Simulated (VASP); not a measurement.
A run of VASP 6.6.1 is set up as follows.

File INCAR:

```
SYSTEM = ScIn3
PREC = Accurate
ENCUT = 500
EDIFF = 1E-7
ISMEAR = 0
SIGMA = 0.05
LREAL = .False.
LASPH = .True.
NELM = 120
ALGO = Normal
ISIF = 8
LWAVE = .False.
LCHARG = .False.
GGA = CA
IBRION = 2
NSW = 80
EDIFFG = -0.01
GGA_COMPAT = .False.
NELMIN = 4
```

Contents of KPOINTS:

```
regular mesh
0
Gamma
  5 5 5
  0 0 0
```

POSCAR

```
ScIn3
1.0
    4.4600000000      0.0000000000      0.0000000000
    0.0000000000      4.4600000000      0.0000000000
    0.0000000000      0.0000000000      4.4600000000
Sc In
1 3
Direct
    0.0000000000      0.0000000000      0.0000000000
    0.0000000000      0.5000000000      0.5000000000
    0.5000000000      0.0000000000      0.5000000000
    0.5000000000      0.5000000000      0.0000000000
```

Potentials or basis: VASP PAW LDA potentials, release 64 (Sc_sv, In_d).

Launch:

```bash
$ cat potpaw_LDA.64/Sc_sv/POTCAR potpaw_LDA.64/In_d/POTCAR > POTCAR
$ mpirun -np 1 vasp_std > vasp.out
```

Q: Estimate the space group after relaxing (to 0.1 Å).

A: Pm-3m (No. 221).

Q: What does it give for the band gap on the k mesh?

A: Zero (bands 25 and 26 overlap by 2.29 eV).

Q: Predict the relaxed cell.

A: a = 4.392 Å, b = 4.392 Å, c = 4.392 Å, α = 90.00°, β = 90.00°, γ = 90.00°.

Q: Predict the relaxed volume.

A: 21.18 Å³/atom.

The path:
| step | energy change (eV) | largest force (eV/Å) | pressure (GPa) | volume (Å³) |
| --- | --- | --- | --- | --- |
| 1 | 0.0000 | 0.0000 | -3.13 | 88.72 |
| 2 | -0.0342 | 0.0000 | 1.39 | 83.26 |
| 3 | -0.0406 | 0.0000 | 0.00 | 84.74 |

Caveat: spin-orbit coupling is left out, which moves the levels of the heavy elements. LDA usually gives volumes a few per cent too small.

Cost: the LDA cell relaxation behind this (4 atoms in its input) took 46 s (wall time) on one MPI rank of Intel Xeon 8481C. The host was shared with other jobs, which can slow a run.
